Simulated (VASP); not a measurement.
# Mn (P6_3/mmc) in VASP: further runs

Runs on Mn. Level: LDA. Tasks: single point.

Program: VASP 6.6.1. These are calculated values, not measurements. Logs are shortened: lines on timing, memory, paths and dates and some standing lists are left out, and cuts for length are marked.

**1. The cell of the first run**

The structure is hexagonal, space group P6_3/mmc (No. 194). Conventional cell: a = 2.433 Å, b = 2.433 Å, c = 3.923 Å, α = 90.00°, β = 90.00°, γ = 120.00°. Within 3.2 Å of Mn (site symmetry -6m2) lie 12 Mn at 2.41 to 2.43 Å.

**2. Single point, LDA**

Contents of INCAR:

```
SYSTEM = Mn
PREC = Accurate
ENCUT = 520
EDIFF = 1E-6
ISMEAR = -1
SIGMA = 0.1
LREAL = .FALSE.
LASPH = .TRUE.
NELM = 80
ALGO = Normal
ISIF = 2
LWAVE = .FALSE.
LCHARG = .FALSE.
NBANDS = 20
```

Contents of KPOINTS:

```
Automatic mesh
0
G
  14 14 8
  0 0 0
```

Contents of POSCAR:

```
Mn
1.0
    2.4325784454      0.0000000000      0.0000000000
   -1.2162892227      2.1066747304      0.0000000000
    0.0000000000      0.0000000000      3.9226422439
Mn
2
Direct
    0.3333333333      0.6666666667      0.2500000000
    0.6666666667      0.3333333333      0.7500000000
```

Potentials or basis: VASP PAW LDA potentials, release 64 (Mn_pv).

Launch:

```console
$ cat potpaw_LDA.64/Mn_pv/POTCAR > POTCAR
$ mpirun -np 1 vasp_std > vasp.out
```

OUTCAR:

```text
SYSTEM = Mn
   PREC = Accurate
   ENCUT = 520
   EDIFF = 1E-6
   ISMEAR = -1
   LREAL = .FALSE.
   LASPH = .TRUE.
   NELM = 80
   ISIF = 2

 ion  position               nearest neighbor table
   1  0.333  0.667  0.250-   2 2.41   2 2.41   2 2.41   2 2.41   2 2.41   2 2.41
   2  0.667  0.333  0.750-   1 2.41   1 2.41   1 2.41   1 2.41   1 2.41   1 2.41

  LATTYP: Found a hexagonal cell.
 ALAT       =     2.4325784454
 C/A-ratio  =     1.6125450142

  Lattice vectors:

 A1 = (   2.4325784454,   0.0000000000,   0.0000000000)
 A2 = (  -1.2162892227,   2.1066747304,   0.0000000000)
 A3 = (   0.0000000000,   0.0000000000,   3.9226422439)

Analysis of symmetry for initial positions (statically):
=====================================================================
 Subroutine PRICEL returns:
 Original cell was already a primitive cell.

 Routine SETGRP: Setting up the symmetry group for a
 hexagonal supercell.

 Subroutine GETGRP returns: Found 24 space group operations
 (whereof 12 operations were pure point group operations)
 out of a pool of 24 trial point group operations.

The static configuration has the point symmetry D_3d.
 The point group associated with its full space group is D_6h.

Analysis of symmetry for dynamics (positions and initial velocities):
=====================================================================
 Subroutine PRICEL returns:
 Original cell was already a primitive cell.

 Routine SETGRP: Setting up the symmetry group for a
 hexagonal supercell.

 Subroutine GETGRP returns: Found 24 space group operations
 (whereof 12 operations were pure point group operations)
 out of a pool of 24 trial point group operations.

The dynamic configuration has the point symmetry D_3d.
 The point group associated with its full space group is D_6h.

 Subroutine INISYM returns: Found 24 space group operations
 (whereof 12 operations are pure point group operations),
 and found     1 'primitive' translations

----------------------------------------------------------------------------------------

                                     Primitive cell

  volume of cell :      20.1022

  direct lattice vectors                    reciprocal lattice vectors
     2.432578445  0.000000000  0.000000000     0.411086435  0.237340864  0.000000000
    -1.216289223  2.106674730  0.000000000     0.000000000  0.474681727  0.000000000
     0.000000000  0.000000000  3.922642244     0.000000000  0.000000000  0.254930207

  length of vectors
     2.432578445  2.432578445  3.922642244     0.474681727  0.474681727  0.254930207

  position of ions in fractional coordinates (direct lattice)
     0.333333333  0.666666667  0.250000000
     0.666666667  0.333333333  0.750000000

  ion indices of the primitive-cell ions
   primitive index   ion index
                 1           1
                 2           2

----------------------------------------------------------------------------------------

 KPOINTS: Automatic mesh

Automatic generation of k-mesh.
 Grid dimensions read from file:
 generate k-points for:   14   14    8

 Generating k-lattice:

  Cartesian coordinates                     Fractional coordinates (reciprocal lattice)
     0.029363317  0.016952919  0.000000000     0.071428571  0.000000000  0.000000000
     0.000000000  0.033905838  0.000000000     0.000000000  0.071428571  0.000000000
     0.000000000  0.000000000  0.031866276     0.000000000  0.000000000  0.125000000

  Length of vectors
     0.033905838  0.033905838  0.031866276

  Shift w.r.t. Gamma in fractional coordinates (k-lattice)
     0.000000000  0.000000000  0.000000000

 Subroutine IBZKPT returns following result:
 ===========================================

 Found    120 irreducible k-points:

 Following reciprocal coordinates:
            Coordinates               Weight
  0.000000  0.000000  0.000000      1.000000
  0.071429 -0.000000  0.000000      6.000000
  0.142857 -0.000000  0.000000      6.000000
  0.214286  0.000000  0.000000      6.000000
  0.285714 -0.000000  0.000000      6.000000
  0.357143  0.000000  0.000000      6.000000
[... 16 lines left out ...]
  0.285714  0.285714  0.000000      6.000000
  0.357143  0.285714  0.000000      6.000000
 [... further k-points ...]
   k-points           NKPTS =    120   k-points in BZ     NKDIM =    120   number of bands    NBANDS=     20
   number of dos      NEDOS =    301   number of ions     NIONS =      2
   total plane-waves  NPLWV =   9720
   dimension x,y,z NGX =    18 NGY =   18 NGZ =   30
   dimension x,y,z NGXF=    36 NGYF=   36 NGZF=   60
   ions per type =               2
   NGX,Y,Z   is equivalent  to a cutoff of  12.30, 12.30, 12.71 a.u.
   NGXF,Y,Z  is equivalent  to a cutoff of  24.60, 24.60, 25.43 a.u.
 SYSTEM =  Mn
   PREC   = accura    normal or accurate (medium, high low for compatibility)
   ISTART =      0    job   : 0-new  1-cont  2-samecut
   ICHARG =      2    charge: 1-file 2-atom 10-const
   ISPIN  =      1    spin polarized calculation?
   LNONCOLLINEAR =      F non collinear calculations
   LSORBIT =      F    spin-orbit coupling
   LASPH  =      T    aspherical Exc in radial PAW
   ENCUT  =  520.0 eV  38.22 Ry    6.18 a.u.   4.52  4.52  7.29*2*pi/ulx,y,z
   NELM   =     80;   NELMIN=  2; NELMDL= -5     # of ELM steps
   EDIFF  = 0.1E-05   stopping-criterion for ELM
   LREAL  =      F    real-space projection
   EDIFFG = 0.1E-04   stopping-criterion for IOM
   NSW    =      0    number of steps for IOM
   IBRION =     -1    ionic relax: 0-MD 1-quasi-New 2-CG
   NFREE  =      0    steps in history (QN), initial steepest desc. (CG)
   ISIF   =      2    stress and relaxation
   ISYM   =      2    0-nonsym 1-usesym 2-fastsym
   POTIM  = 0.5000    time-step for ionic-motion
   TEBEG  =    0.0;   TEEND  =   0.0 temperature during run
   PSTRESS=    0.0 pullay stress
   NELECT =      26.0000    total number of electrons
   NUPDOWN=      -1.0000    fix difference up-down
   EMIN   =  10.00;   EMAX   =-10.00  energy-range for DOS
   EFERMI =   0.00;   METHOD = LEGACY
   ISMEAR =    -1;   SIGMA  =   0.10  broadening in eV -4-tet -1-fermi 0-gaus
   EFERMI_NEDOS =   21; number of points for ismear=-14 and -15
   IALGO  =     38    algorithm
   IMIX   =      4    mixing-type and parameters
     AMIX     =   0.40;   BMIX     =  1.00
     AMIX_MAG =   1.60;   BMIX_MAG =  1.00
  volume/ion in A,a.u.               =      10.05        67.83
  Fermi-wavevector in a.u.,A,eV,Ry     =   1.783685  3.370677 43.287394  3.181534
  Thomas-Fermi vector in A             =   2.847823
   LORBIT       =      0    0 simple, 1 ext, 2 COOP (PROOUT), +10 PAW based schemes
   GGA     = CA    functional components
   LHFCALC =     F    Hartree Fock is set to
   AEXX    =    0.0000 exact exchange contribution
   IVDW    =     0    specifies the selected vdW correction
   LEPSILON=     F    determine dielectric tensor
   LRPA    =     F    only Hartree local field effects (RPA)
 non-spin polarized calculation
  energy-cutoff  :      520.00
  volume of cell :       20.10
 maximum number of plane-waves:       558
   NGX =  9   NGY =  9   NGZ = 15

 number of electron      26.0000003 magnetization

 Free energy of the ion-electron system (eV)
  ---------------------------------------------------
  ext. energy  EPLUGINS =         0.00000000
  ---------------------------------------------------
  free energy    TOTEN  =       -20.34498362 eV

  energy without entropy =      -20.25917225  energy(sigma->0) =      -20.30207793

 E-fermi :  11.1450     XC(G=0): -14.7822

 val. band max:       11.1427631555   @ k =   0.2857   0.2857   0.5000
 cond. band min:      11.1551190550   @ k =   0.1429  -0.0000   0.1250
 fundamental gap:      0.0123558996
 Fermi energy:        11.1449811811

 k-point     1 :       0.0000    0.0000    0.0000
  band No.  band energies     occupation
      1     -36.8393      2.00000
      2     -35.9978      2.00000
      3     -35.9978      2.00000
      4     -35.8637      2.00000
      5     -35.8637      2.00000
      6     -35.8397      2.00000
[... 12 lines left out ...]
     19      21.3024      0.00000
     20      32.4089      0.00000

 k-point     2 :       0.0714   -0.0000    0.0000
  band No.  band energies     occupation
      1     -36.8229      2.00000
      2     -36.0333      2.00000
      3     -36.0093      2.00000
      4     -35.9007      2.00000
      5     -35.8687      2.00000
      6     -35.8459      2.00000
[... 12 lines left out ...]
     19      21.2977      0.00000
     20      32.1470      0.00000

 k-point     3 :       0.1429   -0.0000    0.0000
  band No.  band energies     occupation
      1     -36.7756      2.00000
      2     -36.1333      2.00000
      3     -36.0406      2.00000
      4     -36.0027      2.00000
      5     -35.8835      2.00000
      6     -35.8647      2.00000
[... 12 lines left out ...]
     19      21.2923      0.00000
     20      30.6159      0.00000

 k-point     4 :       0.2143    0.0000    0.0000
  band No.  band energies     occupation
      1     -36.7025      2.00000
      2     -36.2788      2.00000
      3     -36.1460      2.00000
      4     -36.0844      2.00000
      5     -35.9061      2.00000
      6     -35.8965      2.00000
[... 12 lines left out ...]
     19      21.3007      0.00000
     20      27.9630      0.00000

 k-point     5 :       0.2857   -0.0000    0.0000
  band No.  band energies     occupation
      1     -36.6119      2.00000
      2     -36.4415      2.00000
      3     -36.2999      2.00000
      4     -36.1315      2.00000
      5     -35.9410      2.00000
      6     -35.9325      2.00000
[... 12 lines left out ...]
     19      21.2558      0.00000
     20      25.3121      0.00000
[... 353 lines left out ...]
      6     -36.0721      2.00000
[... 12 lines left out ...]
     19      22.7272      0.00000
     20      23.1192      0.00000

 k-point    22 :       0.3571    0.2143    0.0000
  band No.  band energies     occupation
      1     -36.6317      2.00000
      2     -36.4802      2.00000
      3     -36.3484      2.00000
      4     -36.3301      2.00000
      5     -36.1568      2.00000
      6     -36.1263      2.00000
[... 12 lines left out ...]
     19      22.4708      0.00000
     20      24.7580      0.00000

 k-point    23 :       0.2857    0.2857    0.0000
  band No.  band energies     occupation
      1     -36.5911      2.00000
      2     -36.4795      2.00000
      3     -36.3575      2.00000
      4     -36.3177      2.00000
      5     -36.2097      2.00000
      6     -36.1364      2.00000
[... 12 lines left out ...]
     19      20.5640      0.00000
     20      24.8753      0.00000

 k-point    24 :       0.3571    0.2857    0.0000
  band No.  band energies     occupation
      1     -36.5908      2.00000
      2     -36.4341      2.00000
      3     -36.4216      2.00000
      4     -36.2638      2.00000
      5     -36.2458      2.00000
      6     -36.1839      2.00000
[... 12 lines left out ...]
     19      20.3376      0.00000
     20      25.9133      0.00000

 [... further k-points ...]
[... 5 lines left out ...]
  --------------------------------------------------------------------------------------
  -------------------------------------------------------------------------------------
  Total        0.0647575      0.0647575      0.0459329     -0.0000000      0.0000000      0.0000000
  in kB        5.1612805      5.1612805      3.6609301     -0.0000000      0.0000000      0.0000000
  external PRESSURE =       4.6611637 kB  Pullay stress =       0.0000000 kB

 VOLUME and BASIS-vectors are now :
 -----------------------------------------------------------------------------
  energy-cutoff  :      520.00
  volume of cell :       20.10
      direct lattice vectors                 reciprocal lattice vectors
     2.432578445  0.000000000  0.000000000     0.411086435  0.237340864  0.000000000
    -1.216289223  2.106674730  0.000000000     0.000000000  0.474681727  0.000000000
     0.000000000  0.000000000  3.922642244     0.000000000  0.000000000  0.254930207

 POSITION                                       TOTAL-FORCE (eV/Angst)
 -----------------------------------------------------------------------------------
     -0.00000      1.40445      0.98066         0.000000     -0.000000      0.000000
      1.21629      0.70222      2.94198        -0.000000      0.000000      0.000000
 -----------------------------------------------------------------------------------
    total drift:                                0.000000     -0.000000      0.000000

  FREE ENERGIE OF THE ION-ELECTRON SYSTEM (eV)
  ---------------------------------------------------
  free  energy   TOTEN  =       -20.3449836248 eV

  energy  without entropy=      -20.2591722450  energy(sigma->0) =      -20.30207793
```

It took 20 s on 1 thread of AMD EPYC 9R45 (Zen 5), shared host; peak memory 0.11 GiB.

What came out:

- Free energy: -20.3450 eV
- Pressure: 0.5 GPa
- Band gap on the k mesh: zero (band 13 reaches 12.25 eV, above the bottom of band 14 at 9.98 eV)

Caveat: the run has no spin polarisation. Spin polarisation is off, so any magnetic state and its effect on volume and gap are missing.

(Part 1 of 2 ends here.)
